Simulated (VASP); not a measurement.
A run of VASP 6.6.1:

INCAR

```
ALGO = Normal
EDIFF = 1E-6
EDIFFG = -0.04
ENCUT = 600
GGA = PE
IBRION = 2
ISIF = 3
ISMEAR = 0
LASPH = True
LCHARG = False
LREAL = False
LWAVE = False
NELM = 80
NSW = 90
PREC = Accurate
SIGMA = 0.1
```

The input KPOINTS:

```
k-points
0
Gamma
  6 6 4
```

The input POSCAR:

```
P
1.0
    4.4088059807      0.0000000000      0.0000000000
   -2.2044029904      3.8181379797      0.0000000000
    0.0000000000      0.0000000000      5.0019379694
P
3
Direct
    0.2254000000      0.0000000000      0.3333333333
    0.0000000000      0.2254000000      0.6666666667
    0.7746000000      0.7746000000      0.0000000000
```

Potentials or basis: VASP PAW PBE potentials, release 64 (P).

The run is started by

```console
$ cat potpaw_PBE.64/P/POTCAR > POTCAR
$ mpirun -np 1 vasp_std > vasp.out
```

Hardware: 1 thread of Intel(R) Xeon(R) 6975P-C (Granite Rapids), on a shared host.

Question: Estimate the wall time of this run.

Answer: Run time: 2.5 min on 1 thread of Intel(R) Xeon(R) 6975P-C (Granite Rapids), with other jobs on the host, peak memory 0.23 GiB. Counts: scf iterations 187, k points 24, ion steps 29.
